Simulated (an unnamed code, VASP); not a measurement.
Two plane-wave programs on NiO

```
Ni O
1.0
     0.00000    2.09131    2.09131
     2.09131    0.00000    2.09131
     4.18262    4.18262    0.00000
Ni O
2 2
Direct
  0.00000 0.00000 0.00000
  0.00000 0.00000 0.50000
  0.50000 0.50000 0.25000
  0.50000 0.50000 0.75000
```

Alike in both runs: task single point; functional LDA; k mesh 12 × 12 × 6; occupations gaussian, width 0.05 eV; collinear spin; Hubbard terms Ni d U = 4.2 eV.

|  | VASP | unnamed code |
| --- | --- | --- |
| version | VASP 6.6.1 | unnamed code |
| potentials or method | VASP PAW LDA potentials, release 64 (Ni_sv_GW, O) | scalar-relativistic, plane waves, PAW |
| plane-wave cutoff (eV) | 700 | 420 |
| valence electrons in the cell | 48 | 48 |

|  | VASP | unnamed code | unnamed code less VASP |
| --- | --- | --- | --- |
| gap on the k mesh at the Fermi level (eV) | 2.47 | 2.25 | -0.224 |
| least direct gap on the mesh (eV) | 2.90 | 2.74 | -0.164 |
| pressure (GPa) | -13.6 | -11.9 | +1.73 |
| net moment per atom (μB) | 0.00 | 0.00 | 0.000 |
| size of the moment on the site where the two differ most (μB) | 1.60 | 1.55 | -0.055 |

LDA's correlation is that of Perdew and Zunger in VASP and of Perdew and Wang (1992) in the unnamed code. Site moments also hang on the region over which each program counts them. The programs project onto different local orbitals, so the same U acts differently, and such runs can settle in different states. The unnamed code's warnings: stability check not made.

How long it took:

|  | VASP | unnamed code |
| --- | --- | --- |
| wall time | not given | 4.1 s |
| run on | 1 core | 4 threads |
| processor | Intel Xeon Platinum 8259CL (Skylake/Cascade Lake) | Arm Neoverse V2 |
| launch command | `mpirun -np 1 vasp_std > vasp.out` | `dft run input.yaml --threads 4 --pin off --max-ram 9216MiB --backend cpu --events-out ev --progress --plain --runs-dir out` |

Each time is that of a single run on a host shared with other jobs, which can slow it. A time includes anything else that the run computed. The unnamed code was a development build. These times show the scale of the cost.
